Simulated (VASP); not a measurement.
# Fe (Fd-3m) in VASP: further runs

The runs below take Fe through single point, with PBE.

All numbers are computed with VASP 6.6.1; they aren't measurements. Logs are shortened: lines on timing, memory, paths and dates and some standing lists are left out, and cuts for length are marked.

## Step 1: The cell of the first run

Symmetry: Fd-3m, No. 227, cubic system. The conventional cell has a = 4.873 Å, b = 4.873 Å, c = 4.873 Å, α = 90.00°, β = 90.00°, γ = 90.00°. Within 2.8 Å of Fe (site symmetry -43m) lie 4 Fe at 2.11 Å.

## Step 2: Single point, PBE, non-collinear spin, typed start, spin-orbit coupling

Contents of INCAR:

```
ALGO = Normal
EDIFF = 1E-6
ENCUT = 520
GGA = PE
GGA_COMPAT = False
ISIF = 2
ISMEAR = -1
LASPH = True
LCHARG = True
LMAXMIX = 4
LORBIT = 11
LORBMOM = True
LREAL = False
LSORBIT = True
LVHAR = True
LWAVE = False
MAGMOM = 0 0 2.5 0 0 2.5
NBANDS = 28
NELM = 150
PREC = Accurate
SIGMA = 0.05
```

Contents of KPOINTS:

```
k-points
0
Gamma
  11 11 11
```

Contents of POSCAR:

```
Fe
1.0
    0.0000000000      2.4366706268      2.4366706268
    2.4366706268      0.0000000000      2.4366706268
    2.4366706268      2.4366706268      0.0000000000
Fe
2
Direct
    0.1250000000      0.1250000000      0.1250000000
    0.8750000000      0.8750000000      0.8750000000
```

Potentials or basis: VASP PAW PBE potentials, release 64 (Fe).

Run with:

```console
$ cat potpaw_PBE.64/Fe/POTCAR > POTCAR
$ mpirun -np 1 vasp_ncl > vasp.out
```

OUTCAR:

```text
EDIFF = 1E-6
   ENCUT = 520
   GGA = PE
   ISIF = 2
   ISMEAR = -1
   LASPH = True
   LORBIT = 11
   LREAL = False
   LSORBIT = True
   NELM = 150
   PREC = Accurate

 ion  position               nearest neighbor table
   1  0.125  0.125  0.125-   2 2.11   2 2.11   2 2.11   2 2.11
   2  0.875  0.875  0.875-   1 2.11   1 2.11   1 2.11   1 2.11

  LATTYP: Found a face centered cubic cell.
 ALAT       =     4.8733412536

  Lattice vectors:

 A1 = (   0.0000000000,   2.4366706268,   2.4366706268)
 A2 = (   2.4366706268,   0.0000000000,   2.4366706268)
 A3 = (   2.4366706268,   2.4366706268,   0.0000000000)

Analysis of symmetry for initial positions (statically):
=====================================================================
 Subroutine PRICEL returns:
 Original cell was already a primitive cell.

 Routine SETGRP: Setting up the symmetry group for a
 face centered cubic supercell.

 Subroutine GETGRP returns: Found 48 space group operations
 (whereof 12 operations were pure point group operations)
 out of a pool of 48 trial point group operations.

The static configuration has the point symmetry D_3d.
 The point group associated with its full space group is O_h .

Analysis of symmetry for dynamics (positions and initial velocities):
=====================================================================
 Subroutine PRICEL returns:
 Original cell was already a primitive cell.

 Routine SETGRP: Setting up the symmetry group for a
 face centered cubic supercell.

 Subroutine GETGRP returns: Found 48 space group operations
 (whereof 12 operations were pure point group operations)
 out of a pool of 48 trial point group operations.

The dynamic configuration has the point symmetry D_3d.
 The point group associated with its full space group is O_h .

Analysis of structural, dynamic, and magnetic symmetry:
=====================================================================
 Subroutine PRICEL returns:
 Original cell was already a primitive cell.

 Routine SETGRP: Setting up the symmetry group for a
 face centered cubic supercell.

 Subroutine GETGRP returns: Found  8 space group operations
 (whereof  2 operations were pure point group operations)
 out of a pool of 48 trial point group operations.

The overall configuration has the point symmetry S_2 .
 The point group associated with its full space group is C_4h.

 Subroutine INISYM returns: Found  8 space group operations
 (whereof  2 operations are pure point group operations),
 and found     1 'primitive' translations

----------------------------------------------------------------------------------------

                                     Primitive cell

  volume of cell :      28.9348

  direct lattice vectors                    reciprocal lattice vectors
     0.000000000  2.436670627  2.436670627    -0.205198025  0.205198025  0.205198025
     2.436670627  0.000000000  2.436670627     0.205198025 -0.205198025  0.205198025
     2.436670627  2.436670627  0.000000000     0.205198025  0.205198025 -0.205198025

  length of vectors
     3.445972647  3.445972647  3.445972647     0.355413405  0.355413405  0.355413405

  position of ions in fractional coordinates (direct lattice)
     0.125000000  0.125000000  0.125000000
     0.875000000  0.875000000  0.875000000

  ion indices of the primitive-cell ions
   primitive index   ion index
                 1           1
                 2           2

----------------------------------------------------------------------------------------

 KPOINTS: k-points

Automatic generation of k-mesh.
 Grid dimensions read from file:
 generate k-points for:   11   11   11

[... 91 lines left out ...]
   IVDW    =     0    specifies the selected vdW correction
   LEPSILON=     F    determine dielectric tensor
   LRPA    =     F    only Hartree local field effects (RPA)
  energy-cutoff  :      520.00
  volume of cell :       28.93
 maximum number of plane-waves:      1582
 NGX is ok and might be reduce to    28
   NGX = 13   NGY = 13   NGZ = 13

 number of electron      16.0000007 magnetization      -0.0000000     -0.0000000      0.0192326

 number of electron      16.0000007 magnetization       0.0000000      0.0000000      0.0188572

 number of electron      16.0000007 magnetization      -0.0000000      0.0000000      0.0168253

 Free energy of the ion-electron system (eV)
  ---------------------------------------------------
  ext. energy  EPLUGINS =         0.00000000
  ---------------------------------------------------
  free energy    TOTEN  =       -14.01444027 eV

  energy without entropy =      -13.99237678  energy(sigma->0) =      -14.00340853

 E-fermi :   3.5990     XC(G=0): -11.5148

 val. band max:        3.5969949415   @ k =   0.2727   0.0909   0.3636
 cond. band min:       3.6001186297   @ k =  -0.0909   0.1818   0.3636
 fundamental gap:      0.0031236882
 Fermi energy:         3.5990387337

 k-point     1 :       0.0000    0.0000    0.0000
  band No.  band energies     occupation
      1      -3.0531      1.00000
      2      -3.0528      1.00000
      3       0.8535      1.00000
      4       0.8535      1.00000
      5       0.8658      1.00000
      6       0.8658      1.00000
[... 733 lines left out ...]
     27      14.5842      0.00000
     28      14.5871      0.00000

 [... further k-points ...]
[... 5 lines left out ...]
  --------------------------------------------------------------------------------------
  -------------------------------------------------------------------------------------
  Total       -0.2521770     -0.2521770     -0.2521758     -0.0000000      0.0000000      0.0000000
  in kB      -13.9635416    -13.9635416    -13.9634751     -0.0000021      0.0000000      0.0000000
  external PRESSURE =     -13.9635194 kB  Pullay stress =       0.0000000 kB

 VOLUME and BASIS-vectors are now :
 -----------------------------------------------------------------------------
  energy-cutoff  :      520.00
  volume of cell :       28.93
      direct lattice vectors                 reciprocal lattice vectors
     0.000000000  2.436670627  2.436670627    -0.205198025  0.205198025  0.205198025
     2.436670627  0.000000000  2.436670627     0.205198025 -0.205198025  0.205198025
     2.436670627  2.436670627  0.000000000     0.205198025  0.205198025 -0.205198025

 POSITION                                       TOTAL-FORCE (eV/Angst)
 -----------------------------------------------------------------------------------
      0.60917      0.60917      0.60917        -0.000000     -0.000000      0.000000
      4.26417      4.26417      4.26417         0.000000      0.000000      0.000000
 -----------------------------------------------------------------------------------
    total drift:                                0.000000     -0.000000     -0.000000

  FREE ENERGIE OF THE ION-ELECTRON SYSTEM (eV)
  ---------------------------------------------------
  free  energy   TOTEN  =       -14.0144402735 eV

  energy  without entropy=      -13.9923767830  energy(sigma->0) =      -14.00340853

 orbital moment (x)

 # of ion     p       d       tot
 ----------------------------------------
  1         0.000   0.000   0.000
  2         0.000  -0.000  -0.000
 ----------------------------------------
            0.000  -0.000  -0.000

 orbital moment (y)

 # of ion     p       d       tot
 ----------------------------------------
  1         0.000  -0.000  -0.000
  2         0.000   0.000   0.000
 ----------------------------------------
            0.000  -0.000  -0.000

 orbital moment (z)

 # of ion     p       d       tot
 ----------------------------------------
  1        -0.000   0.000   0.000
  2        -0.000   0.000   0.000
 ----------------------------------------
           -0.000   0.000   0.000

 Spin-Orbit-Coupling matrix elements

 Ion:    1  E_soc:     -0.0125626
 l=   1
     0.0000000    -0.0002781    -0.0002781
    -0.0002781     0.0000000    -0.0002781
    -0.0002781    -0.0002781     0.0000000
 l=   2
     0.0000000    -0.0004001     0.0000000    -0.0004001    -0.0014156
    -0.0004001     0.0000000    -0.0010617    -0.0004001    -0.0003539
     0.0000000    -0.0010617     0.0000000    -0.0010617     0.0000000
    -0.0004001    -0.0004001    -0.0010617     0.0000000    -0.0003539
    -0.0014156    -0.0003539     0.0000000    -0.0003539     0.0000000
 l=   3
     0.0000000     0.0000000     0.0000000     0.0000000     0.0000000     0.0000000     0.0000000
     0.0000000     0.0000000     0.0000000     0.0000000     0.0000000     0.0000000     0.0000000
     0.0000000     0.0000000     0.0000000     0.0000000     0.0000000     0.0000000     0.0000000
     0.0000000     0.0000000     0.0000000     0.0000000     0.0000000     0.0000000     0.0000000
     0.0000000     0.0000000     0.0000000     0.0000000     0.0000000     0.0000000     0.0000000
     0.0000000     0.0000000     0.0000000     0.0000000     0.0000000     0.0000000     0.0000000
     0.0000000     0.0000000     0.0000000     0.0000000     0.0000000     0.0000000     0.0000000

 Ion:    2  E_soc:     -0.0125626
 l=   1
     0.0000000    -0.0002781    -0.0002781
    -0.0002781     0.0000000    -0.0002781
    -0.0002781    -0.0002781     0.0000000
 l=   2
     0.0000000    -0.0004001     0.0000000    -0.0004001    -0.0014156
    -0.0004001     0.0000000    -0.0010617    -0.0004001    -0.0003539
     0.0000000    -0.0010617     0.0000000    -0.0010617     0.0000000
    -0.0004001    -0.0004001    -0.0010617     0.0000000    -0.0003539
    -0.0014156    -0.0003539     0.0000000    -0.0003539     0.0000000
 l=   3
     0.0000000     0.0000000     0.0000000     0.0000000     0.0000000     0.0000000     0.0000000
     0.0000000     0.0000000     0.0000000     0.0000000     0.0000000     0.0000000     0.0000000
     0.0000000     0.0000000     0.0000000     0.0000000     0.0000000     0.0000000     0.0000000
     0.0000000     0.0000000     0.0000000     0.0000000     0.0000000     0.0000000     0.0000000
     0.0000000     0.0000000     0.0000000     0.0000000     0.0000000     0.0000000     0.0000000
     0.0000000     0.0000000     0.0000000     0.0000000     0.0000000     0.0000000     0.0000000
     0.0000000     0.0000000     0.0000000     0.0000000     0.0000000     0.0000000     0.0000000

 total charge

# of ion       s       p       d       tot
------------------------------------------
    1        0.584   0.436   6.460   7.481
    2        0.584   0.436   6.460   7.481
--------------------------------------------------
tot          1.168   0.873  12.921  14.961

 magnetization (x)

# of ion       s       p       d       tot
------------------------------------------
    1       -0.000  -0.000   0.000  -0.000
    2       -0.000   0.000   0.000  -0.000
--------------------------------------------------
tot         -0.000  -0.000   0.000  -0.000

 magnetization (y)

# of ion       s       p       d       tot
------------------------------------------
    1        0.000   0.000   0.000   0.000
    2        0.000   0.000   0.000   0.000
--------------------------------------------------
tot          0.000   0.000   0.000   0.000

 magnetization (z)

# of ion       s       p       d       tot
------------------------------------------
    1       -0.000   0.000   0.009   0.008
    2       -0.000   0.000   0.009   0.008
--------------------------------------------------
tot         -0.001   0.000   0.017   0.017
```

Wall time 2.5 min (1 thread of Intel Xeon 6975P-C (Granite Rapids), shared host); peak memory 0.38 GiB.

What came out:

```yaml
Free_energy: -14.0144 eV
Pressure: -1.4 GPa
Net_moment: 0.02 μB per cell
Valence_electrons_inside_the_program's_atomic_spheres: Fe 7.48
```

Moments on the atoms (μB; x, y, z):
```
Fe  0.00 0.00 0.01
Fe  0.00 0.00 0.01
```

Caveat: the starting moments collapsed, and a magnetic state may lie lower.

## Step 3: Single point, PBE

Contents of INCAR:

```
SYSTEM = Fe
  PREC = Accurate
  ENCUT = 520
  EDIFF = 1E-6
  ISMEAR = -1
  SIGMA = 0.1
  LREAL = .False.
  LASPH = .True.
  NELM = 80
  ALGO = Normal
  ISIF = 2
  LWAVE = .False.
  LCHARG = .False.
  GGA = PE
  NBANDS = 15
```

Contents of KPOINTS:

```
regular mesh
0
Gamma
  11 11 11
  0 0 0
```

Contents of POSCAR:

```
Fe
1.0
    0.0000000000      2.4377993968      2.4377993968
    2.4377993968      0.0000000000      2.4377993968
    2.4377993968      2.4377993968      0.0000000000
Fe
2
Direct
    0.1250000000      0.1250000000      0.1250000000
    0.8750000000      0.8750000000      0.8750000000
```

Potentials or basis: VASP PAW PBE potentials, release 64 (Fe).

Run with:

```console
$ cat potpaw_PBE.64/Fe/POTCAR > POTCAR
$ mpirun -np 1 vasp_std > vasp.out
```

OUTCAR:

```text
SYSTEM = Fe
   PREC = Accurate
   ENCUT = 520
   EDIFF = 1E-6
   ISMEAR = -1
   LREAL = .False.
   LASPH = .True.
   NELM = 80
   ISIF = 2
   GGA = PE

 ion  position               nearest neighbor table
   1  0.125  0.125  0.125-   2 2.11   2 2.11   2 2.11   2 2.11
   2  0.875  0.875  0.875-   1 2.11   1 2.11   1 2.11   1 2.11

  LATTYP: Found a face centered cubic cell.
 ALAT       =     4.8755987936

  Lattice vectors:

 A1 = (   0.0000000000,   2.4377993968,   2.4377993968)
[... 611 lines left out ...]
     10       4.4080      0.00058
     11       4.9727      0.00000
     12      10.8974      0.00000
     13      11.0255      0.00000
     14      15.9243      0.00000
     15      16.8748      0.00000

 [... further k-points ...]
[... 5 lines left out ...]
  --------------------------------------------------------------------------------------
  -------------------------------------------------------------------------------------
  Total       -0.2565410     -0.2565410     -0.2565410     -0.0000000     -0.0000000      0.0000000
  in kB      -14.1854590    -14.1854590    -14.1854590     -0.0000000     -0.0000000      0.0000000
  external PRESSURE =     -14.1854590 kB  Pullay stress =       0.0000000 kB

 VOLUME and BASIS-vectors are now :
 -----------------------------------------------------------------------------
  energy-cutoff  :      520.00
  volume of cell :       28.98
      direct lattice vectors                 reciprocal lattice vectors
     0.000000000  2.437799397  2.437799397    -0.205103012  0.205103012  0.205103012
     2.437799397  0.000000000  2.437799397     0.205103012 -0.205103012  0.205103012
     2.437799397  2.437799397  0.000000000     0.205103012  0.205103012 -0.205103012

 POSITION                                       TOTAL-FORCE (eV/Angst)
 -----------------------------------------------------------------------------------
      0.60945      0.60945      0.60945         0.000000      0.000000      0.000000
      4.26615      4.26615      4.26615        -0.000000     -0.000000     -0.000000
 -----------------------------------------------------------------------------------
    total drift:                                0.000000     -0.000000     -0.000000

  FREE ENERGIE OF THE ION-ELECTRON SYSTEM (eV)
  ---------------------------------------------------
  free  energy   TOTEN  =       -14.0335890751 eV

  energy  without entropy=      -13.9489580569  energy(sigma->0) =      -13.99127357
```

OSZICAR:

```text
N       E                     dE             d eps       ncg     rms          rms(c)
DAV:   1     0.819996450428E+02    0.82000E+02   -0.69638E+03  1688   0.128E+03
DAV:   2    -0.133766256266E+02   -0.95376E+02   -0.83403E+02  1687   0.234E+02
DAV:   3    -0.156478426412E+02   -0.22712E+01   -0.21711E+01  1911   0.536E+01
DAV:   4    -0.156645963107E+02   -0.16754E-01   -0.16751E-01  1995   0.399E+00
DAV:   5    -0.156648506862E+02   -0.25438E-03   -0.25438E-03  1960   0.486E-01    0.119E+01
DAV:   6    -0.143690328925E+02    0.12958E+01   -0.97925E+00  1981   0.600E+01    0.344E+00
DAV:   7    -0.140541054863E+02    0.31493E+00   -0.12189E+00  2044   0.210E+01    0.141E+00
DAV:   8    -0.140358763835E+02    0.18229E-01   -0.12541E-02  2123   0.170E+00    0.502E-01
DAV:   9    -0.140336311883E+02    0.22452E-02   -0.22561E-03  2280   0.585E-01    0.612E-02
DAV:  10    -0.140335921383E+02    0.39050E-04   -0.68930E-05  2011   0.146E-01    0.144E-02
DAV:  11    -0.140335889255E+02    0.32128E-05   -0.35430E-06  1764   0.210E-02    0.151E-03
DAV:  12    -0.140335890751E+02   -0.14959E-06   -0.51621E-08   966   0.308E-03
   1 F= -.14033589E+02 E0= -.13991274E+02  d E =-.846310E-01
```

stdout:

```text
POSCAR found type information on POSCAR Fe
 POSCAR found :  1 types and       2 ions
 scaLAPACK will be used
 LDA part: xc-table for (Slater+PW92), standard interpolation
 POSCAR, INCAR and KPOINTS ok, starting setup
 FFT: planning ... GRIDC
 FFT: planning ... GRID_SOFT
 FFT: planning ... GRID
 WAVECAR not read
 entering main loop
```

Run time: 21 s. Hardware: 1 thread of Intel Xeon 6975P-C, shared host; peak memory 0.16 GiB.

What came out:

| Quantity | Value |
| --- | --- |
| Free energy | -14.0336 eV |
| Pressure | -1.4 GPa |
| Band gap on the k mesh | zero (band 8 reaches 3.84 eV, above the bottom of band 9 at 3.18 eV) |

Levels at points of the mesh, in eV from the Fermi level:
```csv
k point,band 6,band 7,band 8,band 9,band 10,band 11
"(0.00, 0.00, 0.00)",-2.44,-0.40,-0.40,-0.40,1.22,1.22
```

Caveat: the run has no spin polarisation.

(Continued in part 2 of 2.)
